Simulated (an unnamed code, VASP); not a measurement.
# Two plane-wave programs on WS2

The input POSCAR:

```
WS2
1.0
    3.0530985890      0.0000000000      0.0000000000
   -1.5265492945      2.6440609383      0.0000000000
    0.0000000000      0.0000000000     30.8325707176
W S
1 2
Direct
    0.3333333333      0.6666666667      0.2918991116
    0.6666666667      0.3333333333      0.3439514108
    0.6666666667      0.3333333333      0.2398468124
```

File INCAR.step1:

```
PREC = Accurate ; ENCUT = 520
EDIFF = 1E-5 ; ISMEAR = 0
SIGMA = 0.01 ; LREAL = False
LASPH = True ; NELM = 100
ALGO = Normal ; ISIF = 2
LWAVE = True ; LCHARG = False
LDIPOL = True ; IDIPOL = 3
DIPOL = 0.5 0.5 0.292 ; GGA = PE
NBANDS = 20
```

File INCAR.step2:

```
PREC = Accurate ; ENCUT = 520
EDIFF = 1E-6 ; ISMEAR = 0
SIGMA = 0.01 ; LREAL = False
LASPH = True ; NELM = 100
ALGO = Normal ; ISIF = 2
LWAVE = False ; LCHARG = False
LDIPOL = True ; IDIPOL = 3
DIPOL = 0.5 0.5 0.292 ; GGA = PE
LHFCALC = True ; HFSCREEN = 0.2079
PRECFOCK = Normal ; ISTART = 1
NBANDS = 20
```

Contents of KPOINTS:

```
Automatic mesh
0
Gamma
  6 6 1
```

Input for the unnamed code:

```yaml
crystal:
  lattice:
    - [3.053098589, 0.0, 0.0]
    - [-1.5265492945, 2.6440609383, 0.0]
    - [0.0, 0.0, 30.8325707176]
  atoms:
    - { symbol: W, position: [0.3333333333, 0.6666666667, 0.2918991116] }
    - { symbol: S, position: [0.6666666667, 0.3333333333, 0.3439514108] }
    - { symbol: S, position: [0.6666666667, 0.3333333333, 0.2398468124] }
  periodic: [true, true, false]
kpoints:
  mp_grid: { grid: [6, 6, 1] }
  band_path:
    path:
      - [0.0, 0.0, 0.0]
      - [0.5, 0.0, 0.0]
      - [0.3333333333, 0.3333333333, 0.0]
      - [0.166667, 0.169271, 0.0]
    npoints: 1
hamiltonian:
  xc: hse06
scf:
  occupations: { method: fixed }
  n_extra_bands: 4
output:
  forces: true
  stress: true
  eigenvalues: true
  write_density: true
  write_potential: true
  elf: true
  volumetric_format: npy
```

Change from the starting cell: hydrostatic strain -4.0%.

Alike in both runs: task single point; functional HSE06; k mesh 6 × 6 × 1; no spin polarisation.

|  | VASP | unnamed code |
| --- | --- | --- |
| version | VASP 6.6.1 | unnamed code |
| potentials or method | VASP PAW PBE potentials, release 64 (W_sv, S) | plane waves, PAW |
| plane-wave cutoff (eV) | 520 | 420 |
| occupations | gaussian, width 0.01 eV | fixed |
| valence electrons in the cell | 26 | 26 |

|  | VASP | unnamed code | unnamed code less VASP |
| --- | --- | --- | --- |
| gap on the k mesh at the Fermi level (eV) | 2.42 | 2.43 | +0.011 |
| rms of the force components (eV/Å) | 0.131 | 0.103 | -0.0276 |

Atom by atom the forces differ by 0.028 eV/Å (rms over components). The unnamed code's warnings: stress exchange threshold loose, stress scf threshold loose.

Spin-orbit coupling is off throughout.

Time and hardware:

- unnamed code: 16 s of wall time on 1 NVIDIA H100 GPU, with 2 threads of an AMD EPYC 7R13 (Zen 3).

Each run was timed once on a host shared with other jobs, which can slow it. A time includes anything else that the run computed. The unnamed code was a development build. These times show the scale of the cost.
